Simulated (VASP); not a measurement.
Here is a VASP 6.6.1 calculation.

Contents of INCAR:

```
PREC = Accurate ; ENCUT = 520
EDIFF = 1E-6 ; ISMEAR = 0
SIGMA = 0.01 ; LREAL = False
LASPH = True ; NELM = 100
ALGO = Normal ; ISIF = 2
LWAVE = False ; LCHARG = False
GGA = PE ; NBANDS = 21
```

Contents of KPOINTS:

```
Automatic mesh
0
Gamma
  6 6 4
```

Contents of POSCAR:

```
AlGaAs2
1.0
    4.0155116268      0.0000000000      0.0000000000
    0.0000000000      4.0155116268      0.0000000000
    0.0000000000      0.0000000000      5.6623033967
Al As Ga
1 2 1
Direct
    0.0000000000      0.0000000000      0.0000000000
    0.0000000000      0.5000000000      0.2492713590
    0.5000000000      0.0000000000      0.7507286410
    0.5000000000      0.5000000000      0.5000000000
```

Potentials or basis: VASP PAW PBE potentials, release 64 (Al, As, Ga_d).

Launch:

```bash
$ cat potpaw_PBE.64/Al/POTCAR potpaw_PBE.64/As/POTCAR potpaw_PBE.64/Ga_d/POTCAR > POTCAR
$ mpirun -np 1 vasp_std > vasp.out
```

Question: Estimate the pressure.

Answer: 2.5 GPa.

Question: Predict the band gap on the k mesh.

Answer: 1.07 eV, direct.

Forces in eV/Å, atoms in the order of the input:
```
Al   0.000  0.000  0.000
As   0.000  0.000 -0.057
As   0.000  0.000  0.057
Ga   0.000  0.000  0.000
```

A k mesh can miss the band edges.

Cost: the PBE single point behind this (4 atoms in its input) took 27 s of wall time on one MPI rank of AMD EPYC 9R45 (Zen 5). The host was shared with other jobs.
